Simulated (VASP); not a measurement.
Write the native input for VASP 6.6.1 that does the following.

| Quantity | Value |
| --- | --- |
| Task | single point |
| Functional | PBEsol |
| Potentials or basis | VASP PAW PBE potentials, release 64 (Li_sv, Nb_sv, O) |
| Cutoff | 520 eV |
| k mesh | 10 × 10 × 10 |
| Occupations | gaussian, width 0.05 eV |
| Spin | no spin polarisation |
| Dipole correction | no |
| Further INCAR settings | ALGO = Normal; EDIFF = 1e-06; NBANDS = 34 |

The structure of Li4NbO4 lies in POSCAR:

```
Li4NbO4
1.0
   -3.8119495391      3.8119495391      1.6301049253
    3.8119495391     -3.8119495391      1.6301049253
    3.8119495391      3.8119495391     -1.6301049253
Li Nb O
4 1 4
Direct
    0.3341549847      0.0510831738      0.3852381585
    0.8426719780      0.3341549847      0.1768269627
    0.1573280220      0.6658450153      0.8231730373
    0.6658450153      0.8426719780      0.5085169933
    0.0000000000      0.0000000000      0.0000000000
    0.7589255465      0.0797104317      0.8386359782
    0.9202895683      0.7589255465      0.6792151148
    0.0797104317      0.2410744535      0.3207848852
    0.2410744535      0.9202895683      0.1613640218
```

This cell differs from its parent crystal: atom 1 (Li) moved by -0.810 Å along [1 0 0] and +0.000 Å along [0 1 0].

These files were run (other wordings do the same):

INCAR

```
SYSTEM = Li4NbO4
PREC     = Accurate       ! precision mode
ENCUT    = 520            ! plane-wave cutoff, eV
EDIFF    = 1E-6           ! SCF threshold, eV
ISMEAR   = 0              ! smearing method
SIGMA    = 0.05           ! smearing width, eV
LREAL    = .False.        ! projectors in reciprocal space
LASPH    = .True.         ! aspherical terms in the spheres
NELM     = 80             ! most SCF steps
ALGO     = Normal         ! electronic algorithm
ISIF     = 2              ! what is computed and relaxed
LWAVE    = .False.        ! write WAVECAR
LCHARG   = .False.        ! write CHGCAR
GGA      = PS             ! functional
NBANDS   = 34             ! bands
```

KPOINTS

```
Automatic mesh
0
Gamma
  10 10 10
  0 0 0
```

Potentials or basis: VASP PAW PBE potentials, release 64 (Li_sv, Nb_sv, O).

Run with:

```sh
$ cat potpaw_PBE.64/Li_sv/POTCAR potpaw_PBE.64/Nb_sv/POTCAR potpaw_PBE.64/O/POTCAR > POTCAR
$ mpirun -np 1 vasp_std > vasp.out
```

Results of the run:

| Item | Value |
| --- | --- |
| Largest force | 22.611 eV/Å |
| Band gap on the k mesh | zero (an odd number of electrons rules out a gap without spin polarisation) |

Caveat: the cell differs from its parent crystal (atom 1 (Li) moved by -0.810 Å along [1 0 0] and +0.000 Å along [0 1 0]); atoms lie so close that the PAW spheres overlap strongly, which falsifies energies and pressures; the PAW data sets were made with another functional, which shifts forces and pressure a little; an odd number of electrons without spin polarisation forces a metal; a magnetic or distorted state may lie lower.

Wall time 11 min on 1 thread of Intel(R) Xeon(R) 6975P-C (Granite Rapids) (shared host), peak memory 0.8 GiB.
